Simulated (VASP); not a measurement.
Write the native input for VASP 6.6.1 that does the following.

* Task: single point
* Functional: PBE
* Potentials or basis: VASP PAW PBE potentials, release 64 (Hf_pv, Ti_sv, O)
* Cutoff: 520 eV
* k mesh: 6 × 6 × 6
* Occupations: gaussian, width 0.02 eV
* Spin: no spin polarisation
* Dipole correction: no
* Further INCAR settings: ALGO = Normal; EDIFF = 1e-07; NBANDS = 59

The structure of HfTi3O8 lies in POSCAR:

```
HfTi3O8
1.0
    3.3127290606     -3.3355806901      0.0000000000
    3.3127290606      3.3355806901      0.0000000000
    0.0000000000      0.0000000000      6.0781563617
Hf Ti O
1 3 8
Direct
    0.5000000000      0.5000000000      0.0000000000
    0.0000000000      0.0000000000      0.7444384856
    0.0000000000      0.0000000000      0.2555615144
    0.5000000000      0.5000000000      0.5000000000
    0.6994539514      0.6994539514      0.7362421068
    0.6994539514      0.6994539514      0.2637578932
    0.8132768915      0.1867231085      0.0000000000
    0.8062597555      0.1937402445      0.5000000000
    0.3005460486      0.3005460486      0.7362421068
    0.3005460486      0.3005460486      0.2637578932
    0.1867231085      0.8132768915      0.0000000000
    0.1937402445      0.8062597555      0.5000000000
```

The input as run:

INCAR

```
PREC = Accurate ; ENCUT = 520
EDIFF = 1E-7 ; ISMEAR = 0
SIGMA = 0.02 ; LREAL = F
LASPH = T ; NELM = 60
ALGO = Normal ; ISIF = 2
LWAVE = F ; LCHARG = F
GGA = PE ; NBANDS = 59
```

KPOINTS

```
Automatic mesh
0
Gamma
  6 6 6
```

Potentials or basis: VASP PAW PBE potentials, release 64 (Hf_pv, Ti_sv, O).

The run is started by

```sh
$ cat potpaw_PBE.64/Hf_pv/POTCAR potpaw_PBE.64/Ti_sv/POTCAR potpaw_PBE.64/O/POTCAR > POTCAR
$ mpirun -np 1 vasp_std > vasp.out
```

Results of the run:

```yaml
Pressure: -0.3 GPa
Largest_force: 0.177 eV/Å
Band_gap_on_the_k_mesh: 1.94 eV (least direct gap 2.06 eV)
```

Caveat: spin-orbit coupling is left out, which moves the levels of the heavy elements.

Wall time 11 min on 1 thread of Intel(R) Xeon(R) Platinum 8259CL CPU @ 2.50GHz (Skylake/Cascade Lake), on a shared host, peak memory 0.46 GiB.
